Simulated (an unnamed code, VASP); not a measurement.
## Al3Pd in VASP and in the unnamed code

```
CELL_PARAMETERS angstrom
2.63757 -3.17836 0.00000
2.63757 3.17836 0.00000
0.00000 0.00000 7.97450
ATOMIC_POSITIONS crystal
Al 0.05685 0.42654 0.76165
Al 0.94315 0.57346 0.26165
Al 0.57346 0.94315 0.76165
Al 0.42654 0.05685 0.26165
Al 0.53229 0.46771 0.00156
Al 0.46771 0.53229 0.50156
Pd 0.10567 0.89433 0.97530
Pd 0.89433 0.10567 0.47530
```

Change from the starting cell: the structure that the rattled cell fell into.

Alike in both runs: task relaxation of cell and atoms; functional PBE; k mesh 4 × 4 × 2; occupations gaussian, width 0.1 eV; no spin polarisation.

|  | VASP | unnamed code |
| --- | --- | --- |
| version | VASP 6.6.1 | unnamed code |
| potentials or method | VASP PAW PBE potentials, release 64 (Al, Pd) | scalar-relativistic, plane waves, PAW |
| plane-wave cutoff (eV) | 600 | 420 |
| valence electrons in the cell | 38 | 54 |

|  | VASP | unnamed code | unnamed code less VASP |
| --- | --- | --- | --- |
| gap on the k mesh at the Fermi level, each at its own relaxed structure (eV) | none | none | - |
| relaxed volume (Å³/atom) | 16.52 | 16.51 | -0.005 |
| relaxed length of the cell vector where the two differ most in proportion (Å) | 7.701 | 7.697 | -0.0042 |

A gap of «none» marks a metal or a gap that the smearing closes. VASP's potentials hold 38 valence electrons a cell and the unnamed code's 54, so a difference there can come from the potentials and not from the codes.

The k mesh is coarse, so the values compare programs but aren't converged.

Time and hardware:

|  | VASP | unnamed code |
| --- | --- | --- |
| wall time | not given | 30 s |
| run on | 1 core | 1 thread |
| processor | Intel Xeon 6975P-C (Granite Rapids) | Arm Neoverse V2 |
| launch command | `mpirun -np 1 vasp_std > vasp.out` | `dft run input.yaml --threads 1 --pin off --max-ram 2560MiB --backend cpu --events-out ev --progress --plain --runs-dir out` |

Each time is that of a single run on a host shared with other jobs, which can slow it. The unnamed code's time covers its whole relaxation, of 6 steps. The unnamed code was a development build.
